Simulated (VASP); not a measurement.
# H22C6O5 in VASP: notebook

Runs on H22C6O5. Level: PBE. Tasks: single point.

Program: VASP 6.6.1. These are calculated values, not measurements. Logs are shortened: lines on timing, memory, paths and dates and some standing lists are left out, and cuts for length are marked.

**1. The cell of the first run**

The cell holds a disordered packing, 33 atoms: a = 7.147 Å, b = 7.147 Å, c = 7.147 Å, α = 90.00°, β = 90.00°, γ = 90.00°.

**2. Single point, PBE**

The input, INCAR:

```
SYSTEM = H22C6O5
PREC     = Accurate       ! precision mode
ENCUT    = 520            ! plane-wave cutoff, eV
EDIFF    = 1E-6           ! SCF threshold, eV
ISMEAR   = -1             ! smearing method
SIGMA    = 0.02           ! smearing width, eV
LREAL    = Auto         
LASPH    = .TRUE.         ! aspherical terms in the spheres
NELM     = 120            ! most SCF steps
ALGO     = Normal         ! electronic algorithm
ISIF     = 2              ! what is computed and relaxed
LWAVE    = .FALSE.        ! write WAVECAR
LCHARG   = .FALSE.        ! write CHGCAR
GGA      = PE             ! functional
NBANDS   = 60             ! bands
GGA_COMPAT= .FALSE.
```

The input, KPOINTS:

```
Automatic mesh
0
G
  1 1 1
  0 0 0
```

The input, POSCAR:

```
H22C6O5
1.0
    7.1465690000      0.0000000000      0.0000000000
    0.0000000000      7.1465690000      0.0000000000
    0.0000000000      0.0000000000      7.1465690000
C O H
6 5 22
Direct
    0.9515335261      0.8399275233      0.2809739891
    0.9047138564      0.7914986898      0.0762883560
    0.9850321182      0.2449147276      0.6317437081
    0.3261285241      0.4758227340      0.1498061517
    0.7380604595      0.2556751359      0.1538220648
    0.3589974434      0.7003920343      0.6726584463
    0.7029666963      0.8064149384      0.0511574155
    1.0693942786      0.0898333172      0.7196460287
    0.2070643969      0.3678548406      0.0152660668
    0.6036323164      0.1266761715      0.2176149142
    0.5464720203      0.7302245315      0.7083399041
    0.6705595370      0.7402713106     -0.0673190170
    0.9717390261      0.8885662477     -0.0219126129
    0.9265984838      0.6422802327      0.0439791458
    1.0962183392      0.8808002833      0.3205454254
    0.8526189280      0.9440754018      0.3123316937
    0.9271022221      0.7188484432      0.3671971823
    0.8586917722      0.2105206009      0.5534543919
    1.1663498946      0.1297265863      0.8073384585
    0.9300966660      0.3596830871      0.7211992216
    1.0788673558      0.3299765244      0.5471576640
    0.4170252886      0.3701496480      0.2182445870
    0.0794647054      0.3538481193      0.0714748574
    0.4222865546      0.5616961090      0.0733079048
    0.2344901449      0.5743735211      0.2226243111
    0.7186245596      0.2859274150      0.0008535564
    0.6156520702      0.0018610329      0.1489525953
    0.7604208397      0.3773838887      0.2500080808
    0.8848022037      0.1925119592      0.1560469087
    0.3527007155      0.5472276277      0.6401393452
    0.5682447060      0.8627496635      0.7015814162
    0.2553952813      0.7042400346      0.7865592566
    0.2848219894      0.7958924066      0.5702876443
```

Potentials or basis: VASP PAW PBE potentials, release 64 (C, O, H).

Launch:

```sh
> cat potpaw_PBE.64/C/POTCAR potpaw_PBE.64/O/POTCAR potpaw_PBE.64/H/POTCAR > POTCAR
> mpirun -np 1 vasp_gam > vasp.out
```

OUTCAR:

```text
SYSTEM = H22C6O5
   PREC = Accurate
   ENCUT = 520
   EDIFF = 1E-6
   ISMEAR = -1
   LREAL = Auto
   LASPH = .TRUE.
   NELM = 120
   ISIF = 2
   GGA = PE

 ion  position               nearest neighbor table
   1  0.952  0.840  0.281-  16 1.05  17 1.08  15 1.11   2 1.54
   2  0.905  0.791  0.076-  13 1.10  14 1.10   7 1.46   1 1.54
   3  0.985  0.245  0.632-  21 1.09  18 1.09  20 1.11   8 1.41
   4  0.326  0.476  0.150-  24 1.07  25 1.09  22 1.11   9 1.50
   5  0.738  0.256  0.154-  28 1.12  26 1.12  29 1.14  10 1.41
   6  0.359  0.700  0.673-  32 1.10  30 1.12  33 1.13  11 1.38
   7  0.703  0.806  0.051-  12 1.00   2 1.46
   8  0.069  0.090  0.720-  19 0.98   3 1.41
   9  0.207  0.368  0.015-  23 1.00   4 1.50
  10  0.604  0.127  0.218-  27 1.02   5 1.41
  11  0.546  0.730  0.708-  31 0.96   6 1.38
  12  0.671  0.740  0.933-   7 1.00
  13  0.972  0.889  0.978-   2 1.10
  14  0.927  0.642  0.044-   2 1.10
  15  0.096  0.881  0.321-   1 1.11
  16  0.853  0.944  0.312-   1 1.05
  17  0.927  0.719  0.367-   1 1.08
[... 14 lines left out ...]
  32  0.255  0.704  0.787-   6 1.10
  33  0.285  0.796  0.570-   6 1.13

  LATTYP: Found a simple cubic cell.
 ALAT       =     7.1465690000

  Lattice vectors:

 A1 = (   7.1465690000,   0.0000000000,   0.0000000000)
 A2 = (   0.0000000000,   7.1465690000,   0.0000000000)
 A3 = (   0.0000000000,   0.0000000000,   7.1465690000)

Analysis of symmetry for initial positions (statically):
=====================================================================
 Subroutine PRICEL returns:
 Original cell was already a primitive cell.

 Routine SETGRP: Setting up the symmetry group for a
 simple cubic supercell.

 Subroutine GETGRP returns: Found  1 space group operations
 (whereof  1 operations were pure point group operations)
 out of a pool of 48 trial point group operations.

The static configuration has the point symmetry C_1 .

Analysis of symmetry for dynamics (positions and initial velocities):
=====================================================================
 Subroutine PRICEL returns:
 Original cell was already a primitive cell.

 Routine SETGRP: Setting up the symmetry group for a
 simple cubic supercell.

 Subroutine GETGRP returns: Found  1 space group operations
 (whereof  1 operations were pure point group operations)
 out of a pool of 48 trial point group operations.

The dynamic configuration has the point symmetry C_1 .

 Subroutine INISYM returns: Found  1 space group operations
 (whereof  1 operations are pure point group operations),
 and found     1 'primitive' translations

----------------------------------------------------------------------------------------

                                     Primitive cell

  volume of cell :     364.9999

  direct lattice vectors                    reciprocal lattice vectors
     7.146569000  0.000000000  0.000000000     0.139927285  0.000000000  0.000000000
     0.000000000  7.146569000  0.000000000     0.000000000  0.139927285  0.000000000
     0.000000000  0.000000000  7.146569000     0.000000000  0.000000000  0.139927285

  length of vectors
     7.146569000  7.146569000  7.146569000     0.139927285  0.139927285  0.139927285

  position of ions in fractional coordinates (direct lattice)
     0.951533526  0.839927523  0.280973989
     0.904713856  0.791498690  0.076288356
     0.985032118  0.244914728  0.631743708
     0.326128524  0.475822734  0.149806152
     0.738060459  0.255675136  0.153822065
     0.358997443  0.700392034  0.672658446
[... 25 lines left out ...]
     0.255395281  0.704240035  0.786559257
     0.284821989  0.795892407  0.570287644

  ion indices of the primitive-cell ions
   primitive index   ion index
                 1           1
                 2           2
                 3           3
                 4           4
                 5           5
                 6           6
[... 25 lines left out ...]
                32          32
                33          33

----------------------------------------------------------------------------------------

 KPOINTS: Automatic mesh

Automatic generation of k-mesh.
 Grid dimensions read from file:
 generate k-points for:    1    1    1

 Generating k-lattice:

  Cartesian coordinates                     Fractional coordinates (reciprocal lattice)
     0.139927285  0.000000000  0.000000000     1.000000000  0.000000000  0.000000000
     0.000000000  0.139927285  0.000000000     0.000000000  1.000000000  0.000000000
     0.000000000  0.000000000  0.139927285     0.000000000  0.000000000  1.000000000

  Length of vectors
     0.139927285  0.139927285  0.139927285

  Shift w.r.t. Gamma in fractional coordinates (k-lattice)
     0.000000000  0.000000000  0.000000000

 Subroutine IBZKPT returns following result:
 ===========================================

 Found      1 irreducible k-points:

 Following reciprocal coordinates:
            Coordinates               Weight
  0.000000  0.000000  0.000000      1.000000
   k-points           NKPTS =      1   k-points in BZ     NKDIM =      1   number of bands    NBANDS=     60
   number of dos      NEDOS =    301   number of ions     NIONS =     33
   total plane-waves  NPLWV = 157464
   dimension x,y,z NGX =    54 NGY =   54 NGZ =   54
   dimension x,y,z NGXF=   108 NGYF=  108 NGZF=  108
   ions per type =               6   5  22
   NGX,Y,Z   is equivalent  to a cutoff of  12.56, 12.56, 12.56 a.u.
   NGXF,Y,Z  is equivalent  to a cutoff of  25.12, 25.12, 25.12 a.u.
 SYSTEM =  H22C6O5
   PREC   = accura    normal or accurate (medium, high low for compatibility)
   ISTART =      0    job   : 0-new  1-cont  2-samecut
   ICHARG =      2    charge: 1-file 2-atom 10-const
   ISPIN  =      1    spin polarized calculation?
   LNONCOLLINEAR =      F non collinear calculations
   LSORBIT =      F    spin-orbit coupling
   LASPH  =      T    aspherical Exc in radial PAW
   ENCUT  =  520.0 eV  38.22 Ry    6.18 a.u.  13.29 13.29 13.29*2*pi/ulx,y,z
   NELM   =    120;   NELMIN=  2; NELMDL= -5     # of ELM steps
   EDIFF  = 0.1E-05   stopping-criterion for ELM
   LREAL  =      T    real-space projection
   EDIFFG = 0.1E-04   stopping-criterion for IOM
   NSW    =      0    number of steps for IOM
   IBRION =     -1    ionic relax: 0-MD 1-quasi-New 2-CG
   NFREE  =      0    steps in history (QN), initial steepest desc. (CG)
   ISIF   =      2    stress and relaxation
   ISYM   =      2    0-nonsym 1-usesym 2-fastsym
   POTIM  = 0.5000    time-step for ionic-motion
   TEBEG  =    0.0;   TEEND  =   0.0 temperature during run
   PSTRESS=    0.0 pullay stress
   NELECT =      76.0000    total number of electrons
   NUPDOWN=      -1.0000    fix difference up-down
   EMIN   =  10.00;   EMAX   =-10.00  energy-range for DOS
   EFERMI =   0.00;   METHOD = LEGACY
   ISMEAR =    -1;   SIGMA  =   0.02  broadening in eV -4-tet -1-fermi 0-gaus
   EFERMI_NEDOS =   21; number of points for ismear=-14 and -15
   IALGO  =     38    algorithm
   IMIX   =      4    mixing-type and parameters
     AMIX     =   0.40;   BMIX     =  1.00
     AMIX_MAG =   1.60;   BMIX_MAG =  1.00
  volume/ion in A,a.u.               =      11.06        74.64
  Fermi-wavevector in a.u.,A,eV,Ry     =   0.970320  1.833639 12.810177  0.941521
  Thomas-Fermi vector in A             =   2.100446
   LORBIT       =      0    0 simple, 1 ext, 2 COOP (PROOUT), +10 PAW based schemes
   GGA     = PE    functional components
   LHFCALC =     F    Hartree Fock is set to
   AEXX    =    0.0000 exact exchange contribution
   IVDW    =     0    specifies the selected vdW correction
   LEPSILON=     F    determine dielectric tensor
   LRPA    =     F    only Hartree local field effects (RPA)
 non-spin polarized calculation
  energy-cutoff  :      520.00
  volume of cell :      365.00
 maximum number of plane-waves:      4898
 NGX is ok and might be reduce to    54

 number of electron      76.0000003 magnetization

 Free energy of the ion-electron system (eV)
  ---------------------------------------------------
  ext. energy  EPLUGINS =         0.00000000
  ---------------------------------------------------
  free energy    TOTEN  =      -167.26224870 eV

  energy without entropy =     -167.26224870  energy(sigma->0) =     -167.26224870

 E-fermi :  -2.4466     XC(G=0):  -6.3945

 val. band max:       -2.9913796747   @ k =   0.0000   0.0000   0.0000
 cond. band min:       1.6500141865   @ k =   0.0000   0.0000   0.0000
 fundamental gap:      4.6413938612
 Fermi energy:        -2.4465592016

 k-point     1 :       0.0000    0.0000    0.0000
  band No.  band energies     occupation
      1     -23.5732      2.00000
      2     -22.5564      2.00000
      3     -22.5101      2.00000
      4     -21.9913      2.00000
      5     -21.8065      2.00000
      6     -15.5632      2.00000
[... 42 lines left out ...]
     49       5.2779      0.00000
     50       5.3955      0.00000
 [bands above 50 left out]

------------------------ aborting loop because EDIFF is reached ----------------------------------------

  FORCE on cell =-STRESS in cart. coord.  units (eV):
  Direction    XX          YY          ZZ          XY          YZ          ZX
  --------------------------------------------------------------------------------------
  -------------------------------------------------------------------------------------
  Total       -0.0538090     -0.8904091      1.8488376      0.1922629     -1.2938213     -3.8219344
  in kB       -0.2361963     -3.9084754      8.1155243      0.8439434     -5.6792647    -16.7764874
  external PRESSURE =       1.3236175 kB  Pullay stress =       0.0000000 kB

 VOLUME and BASIS-vectors are now :
 -----------------------------------------------------------------------------
  energy-cutoff  :      520.00
  volume of cell :      365.00
      direct lattice vectors                 reciprocal lattice vectors
     7.146569000  0.000000000  0.000000000     0.139927285  0.000000000  0.000000000
     0.000000000  7.146569000  0.000000000     0.000000000  0.139927285  0.000000000
     0.000000000  0.000000000  7.146569000     0.000000000  0.000000000  0.139927285

 POSITION                                       TOTAL-FORCE (eV/Angst)
 -----------------------------------------------------------------------------------
      6.80020      6.00260      2.00800         0.908580     -1.158373     -0.812772
      6.46560      5.65650      0.54520        -0.013052     -0.485862      0.252289
      7.03960      1.75030      4.51480        -0.430848      1.669960      0.385743
      2.33070      3.40050      1.07060        -0.724479     -1.346211     -0.903923
      5.27460      1.82720      1.09930         1.768057     -0.707546     -0.711065
      2.56560      5.00540      4.80720        -2.784594     -1.706492     -0.773974
[... 25 lines left out ...]
      1.82520      5.03290      5.62120         0.554271      0.430145      0.947526
      2.03550      5.68790      4.07560         1.078727     -0.659785     -0.042032
 -----------------------------------------------------------------------------------
    total drift:                                0.003019     -0.021351      0.011314

  FREE ENERGIE OF THE ION-ELECTRON SYSTEM (eV)
  ---------------------------------------------------
  free  energy   TOTEN  =      -167.2622487037 eV

  energy  without entropy=     -167.2622487037  energy(sigma->0) =     -167.26224870
```

Wall time 59 s (1 thread of Intel Xeon (Emerald Rapids), shared host); peak memory 0.36 GiB.

What came out:

```yaml
Free_energy: -167.2622 eV
Pressure: 0.1 GPa
Largest_force: 3.356 eV/Å
Band_gap_on_the_k_mesh: 4.64 eV
```

Forces in eV/Å, atoms in the order of the input:
```
C    0.909 -1.158 -0.813
C   -0.013 -0.486  0.252
C   -0.431  1.670  0.386
C   -0.724 -1.346 -0.904
C    1.768 -0.708 -0.711
C   -2.785 -1.706 -0.774
O   -0.197 -0.060 -0.122
O   -0.196 -0.363  0.004
O   -0.473  0.449  0.625
O   -0.277 -0.418  0.255
O    1.174  0.626  0.457
H   -0.192  0.412  0.435
H    0.227 -0.229 -0.169
H    0.903  0.278 -0.134
H   -0.361  0.237 -0.758
H   -0.749  1.265  0.992
H   -0.490 -0.542  0.533
H    0.139 -0.792 -0.363
H   -0.147  0.456 -0.038
H    0.114 -0.467  0.830
H    0.549 -0.326 -0.764
H   -0.808  0.526  0.713
H    1.269  0.095 -0.333
H    0.384  0.470 -0.897
H    0.237 -0.361  0.760
H   -0.162  0.603  0.717
H    0.204  0.997  0.227
H   -0.974 -0.284 -0.602
H   -0.598  0.038  0.023
H   -0.268  0.685 -0.659
H    0.337  0.669 -0.073
H    0.554  0.430  0.948
H    1.079 -0.660 -0.042
```

Stress tensor (GPa, compression positive):
```
-0.02  0.08 -1.68
 0.08 -0.39 -0.57
-1.68 -0.57  0.81
```

Levels at points of the mesh, in eV from the valence-band top:
```tsv
k point	band 34	band 35	band 36	band 37	band 38	band 39	band 40	band 41	band 42	band 43
(0.00, 0.00, 0.00)	-0.70	-0.58	-0.24	-0.14	0.00	4.64	5.52	6.16	6.67	6.95
```

Caveat: the k points lie up to 0.88 Å⁻¹ apart.

(Continued in part 2 of 2.)
